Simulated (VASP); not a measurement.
Here is a VASP 6.6.1 calculation.

INCAR

```
SYSTEM = InAs
ALGO     = Normal         ! electronic algorithm
EDIFF    = 1E-6           ! SCF threshold, eV
ENCUT    = 500            ! plane-wave cutoff, eV
GGA      = PS             ! functional
GGA_COMPAT= .False.      
ISIF     = 2              ! what is computed and relaxed
ISMEAR   = 0              ! smearing method
LASPH    = .True.         ! aspherical terms in the spheres
LCHARG   = .False.        ! write CHGCAR
LREAL    = .False.        ! projectors in reciprocal space
LWAVE    = .False.        ! write WAVECAR
NBANDS   = 36             ! bands
NELM     = 120            ! most SCF steps
PREC     = Accurate       ! precision mode
SIGMA    = 0.02           ! smearing width, eV
```

The input KPOINTS:

```
k-points
0
Gamma
  10 10 4
  0 0 0
```

POSCAR

```
InAs
1.0
    4.3477834760      0.0000000000      0.0000000000
   -2.1738917380      3.7652909403      0.0000000000
    0.0000000000      0.0000000000     10.4740706068
In As
3 3
Direct
    0.0000000000      0.0000000000     -0.0009408164
    0.6666666667      0.3333333333      0.3323925169
    0.3333333333      0.6666666667      0.6657258503
    0.0000000000      0.0000000000      0.2509408164
    0.6666666667      0.3333333333      0.5842741497
    0.3333333333      0.6666666667      0.9176074831
```

Potentials or basis: VASP PAW PBE potentials, release 64 (In_d, As).

The run is started by

```sh
$ cat potpaw_PBE.64/In_d/POTCAR potpaw_PBE.64/As/POTCAR > POTCAR
$ mpirun -np 1 vasp_std > vasp.out
```

Question: Estimate the pressure.

Answer: -0.7 GPa.

Question: Predict the band gap on the k mesh.

Answer: 0.11 eV.

Stress tensor (GPa, compression positive):
```
-1.03  0.00  0.00
 0.00 -1.03  0.00
 0.00  0.00  0.10
```

Caveat: semilocal functionals underestimate gaps, and a narrow one can read as zero; the PAW data sets were made with another functional, which shifts forces and pressure a little; spin-orbit coupling is left out, which moves the levels of the heavy elements.

Time and hardware: the PBEsol single point behind this (6 atoms in its input) took 7 min (wall time) on one MPI rank of virtual AMD Turin. The host was shared, so the time is rough.
